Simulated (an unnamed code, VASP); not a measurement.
Two plane-wave programs on Pt

File INCAR:

```
  PREC = Accurate
  ENCUT = 450
  EDIFF = 1E-6
  ISMEAR = -1
  SIGMA = 0.01
  LREAL = F
  LASPH = T
  NELM = 300
  ALGO = All
  ISIF = 2
  LWAVE = F
  LCHARG = F
  ISPIN = 2
  MAGMOM = 0.01
  LORBIT = 11
  LMAXMIX = 4
  GGA = CA
  ISYM = 0
  NBANDS = 15
  GGA_COMPAT = F
  ISEARCH = 1
```

The input KPOINTS:

```
regular mesh
0
Gamma
  1 1 1
```

POSCAR

```
Pt
1.0
   14.0000000000      0.0000000000      0.0000000000
    0.0000000000     14.4000000000      0.0000000000
    0.0000000000      0.0000000000     14.8000000000
Pt
1
Direct
    0.5000000000      0.5000000000      0.5000000000
```

Input for the unnamed code:

```yaml
crystal:
  lattice:
    - [14.0, 0.0, 0.0]
    - [0.0, 14.4, 0.0]
    - [0.0, 0.0, 14.8]
  atoms:
    - { symbol: Pt, position: [0.5, 0.5, 0.5], spin: 0.01 }
  symmetry: { detect: false, time_reversal: true }
hamiltonian:
  xc: lda
  pseudopotentials:
    kind: paw
    paw:
      Pt: "pseudopotentials/Pt.paw"
basis:
  ecutwfc: 420
  fft_grid_basis: typed
kpoints:
  mp_grid: { grid: [1, 1, 1], shift: [0, 0, 0] }
magnetization:
  spin_polarized: true
scf:
  occupations: { method: fermi_dirac, width: 0.01 }
```

Alike in both runs: task single point; functional LDA; k mesh 1 × 1 × 1; occupations fermi-dirac, width 0.01 eV; collinear spin.

```csv
,VASP,unnamed code
version,VASP 6.6.1,unnamed code
potentials or method,"VASP PAW LDA potentials, release 64 (Pt)","plane waves (420 eV) with PAW, scalar-relativistic"
plane-wave cutoff (eV),450,420
valence electrons in the cell,10,18
```

|  | VASP | unnamed code | unnamed code less VASP |
| --- | --- | --- | --- |
| net moment per atom (μB) | 2.00 | 2.00 | 0.000 |
| size of the moment on the site where the two differ most (μB) | 1.43 | 2.00 | +0.571 |

The unnamed code warns that its potentials were made for another functional, while VASP's fit it. LDA's correlation is that of Perdew and Zunger in VASP and of Perdew and Wang (1992) in the unnamed code. Site moments also hang on the region over which each program counts them. VASP's potentials hold 10 valence electrons a cell and the unnamed code's 18, so a difference there can come from the potentials and not from the codes. The unnamed code's warnings: open shared shell at semilocal close, stability check not made.

Spin-orbit coupling is off throughout.
